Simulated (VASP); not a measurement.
# HoS4 (P-43m) in VASP: a series of runs

HoS4 is run at these levels: PBE, PBEsol; tasks: relaxation of cell and atoms, single point.

Everything below comes from runs of VASP 6.6.1. Logs are shortened: lines on timing, memory, paths and dates and some standing lists are left out, and cuts for length are marked.

### 1 The cell of the first run

It takes space group P-43m (No. 215, cubic). The conventional cell has a = 4.846 Å, b = 4.846 Å, c = 4.846 Å, α = 90.00°, β = 90.00°, γ = 90.00°. Within 3.4 Å of Ho (site symmetry -43m) lie 4 S at 2.59 Å. Within 3.6 Å of S (site symmetry 3m) lie 1 Ho at 2.59 Å and 9 S at 2.62 to 3.52 Å.

The cell was generated, and may not be a known phase.

### 2 Relaxation of cell and atoms, PBE

Input file INCAR:

```
SYSTEM = HoS4
ALGO = Normal
EDIFF = 1E-7
EDIFFG = -0.01
ENCUT = 500
GGA = PE
GGA_COMPAT = .FALSE.
IBRION = 2
ISIF = 3
ISMEAR = 0
LASPH = .TRUE.
LCHARG = .FALSE.
LMAXMIX = 6
LREAL = .FALSE.
LWAVE = .FALSE.
NELM = 200
NELMIN = 4
NSW = 100
PREC = Accurate
SIGMA = 0.1
```

Input file KPOINTS:

```
k-points
0
G
  8 8 8
  0 0 0
```

Input file POSCAR:

```
HoS4
1.0
    4.8460354358      0.0000000000      0.0000000000
    0.0000000000      4.8460354358      0.0000000000
    0.0000000000      0.0000000000      4.8460354358
Ho S
1 4
Direct
    0.0000000000      0.0000000000      0.0000000000
    0.3088886733      0.3088886733      0.3088886733
    0.6911113267      0.6911113267      0.3088886733
    0.3088886733      0.6911113267      0.6911113267
    0.6911113267      0.3088886733      0.6911113267
```

Potentials or basis: VASP PAW PBE potentials, release 64 (Ho_3, S), 4f in core.

On the command line:

```
cat potpaw_PBE.64/Ho_3/POTCAR potpaw_PBE.64/S/POTCAR > POTCAR
mpirun -np 1 vasp_std > vasp.out
```

OUTCAR:

```text
SYSTEM = HoS4
   EDIFF = 1E-7
   EDIFFG = -0.01
   ENCUT = 500
   GGA = PE
   IBRION = 2
   ISIF = 3
   ISMEAR = 0
   LASPH = .TRUE.
   LREAL = .FALSE.
   NELM = 200
   NELMIN = 4
   NSW = 100
   PREC = Accurate

 ion  position               nearest neighbor table
   1  0.000  0.000  0.000-   2 2.59   3 2.59   4 2.59   5 2.59
   2  0.309  0.309  0.309-   1 2.59   3 2.62   4 2.62   5 2.62
   3  0.691  0.691  0.309-   1 2.59   2 2.62   4 2.62   5 2.62
   4  0.309  0.691  0.691-   1 2.59   2 2.62   3 2.62   5 2.62
   5  0.691  0.309  0.691-   1 2.59   2 2.62   3 2.62   4 2.62

  LATTYP: Found a simple cubic cell.
 ALAT       =     4.8460354358

  Lattice vectors:

 A1 = (   4.8460354358,   0.0000000000,   0.0000000000)
 A2 = (   0.0000000000,   4.8460354358,   0.0000000000)
 A3 = (   0.0000000000,   0.0000000000,   4.8460354358)

Analysis of symmetry for initial positions (statically):
=====================================================================
 Subroutine PRICEL returns:
 Original cell was already a primitive cell.

 Routine SETGRP: Setting up the symmetry group for a
 simple cubic supercell.

 Subroutine GETGRP returns: Found 24 space group operations
 (whereof 24 operations were pure point group operations)
 out of a pool of 48 trial point group operations.

The static configuration has the point symmetry T_d .

Analysis of symmetry for dynamics (positions and initial velocities):
=====================================================================
 Subroutine PRICEL returns:
 Original cell was already a primitive cell.

 Routine SETGRP: Setting up the symmetry group for a
 simple cubic supercell.

 Subroutine GETGRP returns: Found 24 space group operations
 (whereof 24 operations were pure point group operations)
 out of a pool of 48 trial point group operations.

The dynamic configuration has the point symmetry T_d .

 Subroutine INISYM returns: Found 24 space group operations
 (whereof 24 operations are pure point group operations),
 and found     1 'primitive' translations

----------------------------------------------------------------------------------------

                                     Primitive cell

  volume of cell :     113.8046

  direct lattice vectors                    reciprocal lattice vectors
     4.846035436  0.000000000  0.000000000     0.206354248  0.000000000  0.000000000
     0.000000000  4.846035436  0.000000000     0.000000000  0.206354248  0.000000000
     0.000000000  0.000000000  4.846035436     0.000000000  0.000000000  0.206354248

  length of vectors
     4.846035436  4.846035436  4.846035436     0.206354248  0.206354248  0.206354248

  position of ions in fractional coordinates (direct lattice)
     0.000000000  0.000000000  0.000000000
     0.308888673  0.308888673  0.308888673
     0.691111327  0.691111327  0.308888673
     0.308888673  0.691111327  0.691111327
     0.691111327  0.308888673  0.691111327

  ion indices of the primitive-cell ions
   primitive index   ion index
                 1           1
                 2           2
                 3           3
                 4           4
                 5           5

----------------------------------------------------------------------------------------

 KPOINTS: k-points

Automatic generation of k-mesh.
 Grid dimensions read from file:
 generate k-points for:    8    8    8

 Generating k-lattice:

  Cartesian coordinates                     Fractional coordinates (reciprocal lattice)
     0.025794281  0.000000000  0.000000000     0.125000000  0.000000000  0.000000000
     0.000000000  0.025794281  0.000000000     0.000000000  0.125000000  0.000000000
     0.000000000  0.000000000  0.025794281     0.000000000  0.000000000  0.125000000

  Length of vectors
     0.025794281  0.025794281  0.025794281

  Shift w.r.t. Gamma in fractional coordinates (k-lattice)
     0.000000000  0.000000000  0.000000000

 Subroutine IBZKPT returns following result:
 ===========================================

 Found     35 irreducible k-points:

 Following reciprocal coordinates:
            Coordinates               Weight
  0.000000  0.000000  0.000000      1.000000
  0.125000  0.000000  0.000000      6.000000
  0.250000  0.000000  0.000000      6.000000
  0.375000  0.000000  0.000000      6.000000
  0.500000  0.000000  0.000000      3.000000
  0.125000  0.125000  0.000000     12.000000
[... 16 lines left out ...]
  0.375000  0.375000  0.125000     24.000000
  0.500000  0.375000  0.125000     24.000000
 [... further k-points ...]
   k-points           NKPTS =     35   k-points in BZ     NKDIM =     35   number of bands    NBANDS=     20
   number of dos      NEDOS =    301   number of ions     NIONS =      5
   total plane-waves  NPLWV =  46656
   dimension x,y,z NGX =    36 NGY =   36 NGZ =   36
   dimension x,y,z NGXF=    72 NGYF=   72 NGZF=   72
   ions per type =               1   4
   NGX,Y,Z   is equivalent  to a cutoff of  12.35, 12.35, 12.35 a.u.
   NGXF,Y,Z  is equivalent  to a cutoff of  24.70, 24.70, 24.70 a.u.
 SYSTEM =  HoS4
   PREC   = accura    normal or accurate (medium, high low for compatibility)
   ISTART =      0    job   : 0-new  1-cont  2-samecut
   ICHARG =      2    charge: 1-file 2-atom 10-const
   ISPIN  =      1    spin polarized calculation?
   LNONCOLLINEAR =      F non collinear calculations
   LSORBIT =      F    spin-orbit coupling
   LASPH  =      T    aspherical Exc in radial PAW
   ENCUT  =  500.0 eV  36.75 Ry    6.06 a.u.   8.84  8.84  8.84*2*pi/ulx,y,z
   NELM   =    200;   NELMIN=  4; NELMDL= -5     # of ELM steps
   EDIFF  = 0.1E-06   stopping-criterion for ELM
   LREAL  =      F    real-space projection
   EDIFFG = -.1E-01   stopping-criterion for IOM
   NSW    =    100    number of steps for IOM
   IBRION =      2    ionic relax: 0-MD 1-quasi-New 2-CG
   NFREE  =      1    steps in history (QN), initial steepest desc. (CG)
   ISIF   =      3    stress and relaxation
   ISYM   =      2    0-nonsym 1-usesym 2-fastsym
   POTIM  = 0.5000    time-step for ionic-motion
   TEBEG  =    0.0;   TEEND  =   0.0 temperature during run
   PSTRESS=    0.0 pullay stress
   NELECT =      33.0000    total number of electrons
   NUPDOWN=      -1.0000    fix difference up-down
   EMIN   =  10.00;   EMAX   =-10.00  energy-range for DOS
   EFERMI =   0.00;   METHOD = LEGACY
   ISMEAR =     0;   SIGMA  =   0.10  broadening in eV -4-tet -1-fermi 0-gaus
   EFERMI_NEDOS =   21; number of points for ismear=-14 and -15
   IALGO  =     38    algorithm
   IMIX   =      4    mixing-type and parameters
     AMIX     =   0.40;   BMIX     =  1.00
     AMIX_MAG =   1.60;   BMIX_MAG =  1.00
  volume/ion in A,a.u.               =      22.76       153.60
  Fermi-wavevector in a.u.,A,eV,Ry     =   1.083576  2.047663 15.975116  1.174138
  Thomas-Fermi vector in A             =   2.219646
   LORBIT       =      0    0 simple, 1 ext, 2 COOP (PROOUT), +10 PAW based schemes
   GGA     = PE    functional components
   LHFCALC =     F    Hartree Fock is set to
   AEXX    =    0.0000 exact exchange contribution
   IVDW    =     0    specifies the selected vdW correction
   LEPSILON=     F    determine dielectric tensor
   LRPA    =     F    only Hartree local field effects (RPA)
 conjugate gradient relaxation of ions
 non-spin polarized calculation
 Gauss-broadening in eV      SIGMA  =   0.10
  energy-cutoff  :      500.00
  volume of cell :      113.80
 maximum number of plane-waves:      2945
 NGX is ok and might be reduce to    36

--------------------------------------- Ionic step        1  -------------------------------------------

 number of electron      32.9999999 magnetization

 Free energy of the ion-electron system (eV)
  ---------------------------------------------------
  ext. energy  EPLUGINS =         0.00000000
  ---------------------------------------------------
  free energy    TOTEN  =       -20.02181553 eV

  energy without entropy =      -19.99985713  energy(sigma->0) =      -20.01083633

------------------------ aborting loop because EDIFF is reached ----------------------------------------

  FORCE on cell =-STRESS in cart. coord.  units (eV):
  Direction    XX          YY          ZZ          XY          YZ          ZX
  --------------------------------------------------------------------------------------
  -------------------------------------------------------------------------------------
  Total       -0.2543479     -0.2543479     -0.2543479      0.0000000     -0.0000000     -0.0000000
  in kB       -3.5807904     -3.5807904     -3.5807904      0.0000000     -0.0000000     -0.0000000
  external PRESSURE =      -3.5807904 kB  Pullay stress =       0.0000000 kB
[... 102 lines left out ...]
  energy  without entropy=      -20.0010449826  energy(sigma->0) =      -20.01192667

--------------------------------------- Ionic step        4  -------------------------------------------

 number of electron      33.0000000 magnetization

 Free energy of the ion-electron system (eV)
  ---------------------------------------------------
  ext. energy  EPLUGINS =         0.00000000
  ---------------------------------------------------
  free energy    TOTEN  =       -20.02288271 eV

  energy without entropy =      -20.00113315  energy(sigma->0) =      -20.01200793

 E-fermi :   3.6879     XC(G=0):  -9.6425

 val. band max:        3.6782852938   @ k =   0.3750   0.2500   0.1250
 cond. band min:       3.6985225557   @ k =   0.3750   0.2500   0.0000
 fundamental gap:      0.0202372619
 Fermi energy:         3.6878598820

 k-point     1 :       0.0000    0.0000    0.0000
  band No.  band energies     occupation
      1     -19.9663      2.00000
      2     -19.9663      2.00000
      3     -19.9663      2.00000
      4     -10.9380      2.00000
      5      -7.5928      2.00000
      6      -7.5928      2.00000
[... 12 lines left out ...]
     19       4.0207      0.00000
[... 513 lines left out ...]
      4     -10.3332      2.00000
      5      -8.1467      2.00000
      6      -8.0116      2.00000
[... 12 lines left out ...]
     19       4.1846      0.00000
     20       7.2900      0.00000

 [... further k-points ...]

------------------------ aborting loop because EDIFF is reached ----------------------------------------

  FORCE on cell =-STRESS in cart. coord.  units (eV):
  Direction    XX          YY          ZZ          XY          YZ          ZX
  --------------------------------------------------------------------------------------
  -------------------------------------------------------------------------------------
  Total        0.0049773      0.0049773      0.0049773     -0.0000000      0.0000000     -0.0000000
  in kB        0.0706059      0.0706059      0.0706059     -0.0000000      0.0000000     -0.0000000
  external PRESSURE =       0.0706059 kB  Pullay stress =       0.0000000 kB
[... 20 lines left out ...]
  FREE ENERGIE OF THE ION-ELECTRON SYSTEM (eV)
  ---------------------------------------------------
  free  energy   TOTEN  =       -20.0228827150 eV

  energy  without entropy=      -20.0011331479  energy(sigma->0) =      -20.01200793

 reached required accuracy - stopping structural energy minimisation
```

Wall time 2.2 min (1 thread of Intel Xeon Platinum 8375C at 2.90GHz (Ice Lake), shared host); peak memory 0.26 GiB.

Results:

- Free energy: -20.0229 eV
- Relaxed volume: 22.59 Å³/atom
- Relaxed cell: a = 4.834 Å, b = 4.834 Å, c = 4.834 Å, α = 90.00°, β = 90.00°, γ = 90.00°
- Space group after relaxing (to 0.1 Å): P-43m (No. 215)
- Energy gained by relaxing: 0.2 meV/atom
- Ionic steps: 4
- Pressure after relaxing: 0.0 GPa
- Largest force after relaxing: 0.005 eV/Å
- Band gap on the k mesh: zero (an odd number of electrons rules out a gap without spin polarisation)

Forces in eV/Å, atoms in the order of the input:
```
Ho   0.000  0.000  0.000
S    0.003  0.003  0.003
S   -0.003 -0.003  0.003
S    0.003 -0.003 -0.003
S   -0.003  0.003 -0.003
```

Step by step:
```
step  energy change (eV)  largest force (eV/Å)  pressure (GPa)  volume (Å³)
   1              0.0000                0.0191           -0.36       113.80
   2             -0.0010                0.0248            0.01       112.97
   3             -0.0010                0.0247            0.02       112.96
   4             -0.0011                0.0055            0.01       112.94
```

Final structure:
```cif
data_structure
_symmetry_space_group_name_H-M 'P 1'
_symmetry_Int_Tables_number 1
_cell_length_a 4.8338
_cell_length_b 4.8338
_cell_length_c 4.8338
_cell_angle_alpha 90.000
_cell_angle_beta 90.000
_cell_angle_gamma 90.000
_cell_volume 112.94
loop_
_atom_site_label
_atom_site_type_symbol
_atom_site_fract_x
_atom_site_fract_y
_atom_site_fract_z
_atom_site_occupancy
Ho1 Ho 0.00000 0.00000 0.00000 1
S1 S 0.30915 0.30915 0.30915 1
S2 S 0.69085 0.69085 0.30915 1
S3 S 0.30915 0.69085 0.69085 1
S4 S 0.69085 0.30915 0.69085 1
```

Caveat: spin-orbit coupling is left out, which moves the levels of the heavy elements; the 4f electrons are frozen in the core, so they carry no moment and show no levels; an odd number of electrons without spin polarisation forces a metal; a magnetic or distorted state may lie lower; the run has no spin polarisation.

[end of part 1 of 2]

The gap in the log of VASP goes by the Fermi energy; the results here count the filled bands.